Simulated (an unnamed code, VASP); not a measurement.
TaS2 in VASP and in the unnamed code

INCAR

```
PREC = Accurate
ENCUT = 400
EDIFF = 1E-6
ISMEAR = 0
SIGMA = 0.04
LREAL = False
LASPH = True
NELM = 120
ALGO = Normal
ISIF = 2
LWAVE = False
LCHARG = True
LDIPOL = True
IDIPOL = 3
DIPOL = 0.5 0.5 0.378
GGA = PS
IVDW = 12
LELF = True
LVHAR = True
LVACPOTAV = True
NBANDS = 18
GGA_COMPAT = False
NELMDL = -8
```

The input KPOINTS:

```
Automatic mesh
0
Gamma
  12 12 1
```

File POSCAR:

```
TaS2
1.0
    3.2277828047      0.0000000000      0.0000000000
   -1.6138914023      2.7953419068      0.0000000000
    0.0000000000      0.0000000000     24.5200000000
S Ta
2 1
Direct
    0.6666666667      0.3333333333      0.3133276964
    0.6666666667      0.3333333333      0.4418837362
    0.3333333333      0.6666666667      0.3776828030
```

Input for the unnamed code:

```yaml
crystal:
  lattice:
    - [3.2277828047, 0.0, 0.0]
    - [-1.6138914023, 2.7953419068, 0.0]
    - [0.0, 0.0, 24.52]
  atoms:
    - { symbol: S, position: [0.6666666667, 0.3333333333, 0.3133276964] }
    - { symbol: Ta, position: [0.3333333333, 0.6666666667, 0.377682803] }
    - { symbol: S, position: [0.6666666667, 0.3333333333, 0.4418837362] }
basis:
  ecutwfc: 420
kpoints:
  mp_grid: { grid: [12, 12, 1] }
hamiltonian:
  xc: pbesol
  dispersion: d3bj
  pseudopotentials: { kind: paw, paw: { folder: soft_1 } }
scf:
  occupations: { method: gaussian, width: 0.04 }
  n_extra_bands: 7
  max_iter: 160
output:
  forces: true
  eigenvalues: true
  write_density: true
  write_potential: true
  elf: true
  volumetric_format: npy
efield:
  axis: 3
  dipole_correction: true
```

Alike in both runs: task single point; functional PBEsol; dispersion D3(BJ); k mesh 12 × 12 × 1; occupations gaussian, width 0.04 eV; no spin polarisation.

|  | VASP | unnamed code |
| --- | --- | --- |
| version | VASP 6.6.1 | unnamed code |
| potentials or method | VASP PAW PBE potentials, release 64 (S, Ta_pv), cutoff 400 eV | scalar-relativistic, plane waves, PAW |
| valence electrons in the cell | 23 | 25 |

|  | VASP | unnamed code | unnamed code less VASP |
| --- | --- | --- | --- |
| gap on the k mesh at the Fermi level (eV) | none | none | - |
| rms of the force components (eV/Å) | 0.031 | 0.023 | -0.0079 |

VASP's potentials were made for PBE, not for PBEsol, and the unnamed code warns of the same on its side. A gap of «none» marks a metal or a gap that the smearing closes. VASP's potentials hold 23 valence electrons a cell and the unnamed code's 25, so a difference there can come from the potentials and not from the codes. The unnamed code's warnings: xc potential rough in thin density.

Spin-orbit coupling is off throughout.

Run times:

- unnamed code: 6.5 s of wall time on 2 threads of an Arm Neoverse V1, started by `dft run input.yaml --threads 2 --pin off --max-ram 5120MiB --backend cpu --events-out ev --progress --plain --runs-dir out`.

Each run was timed once on a host shared with other jobs, which can slow it. A run may also have computed things that aren't shown. The unnamed code was a development build.
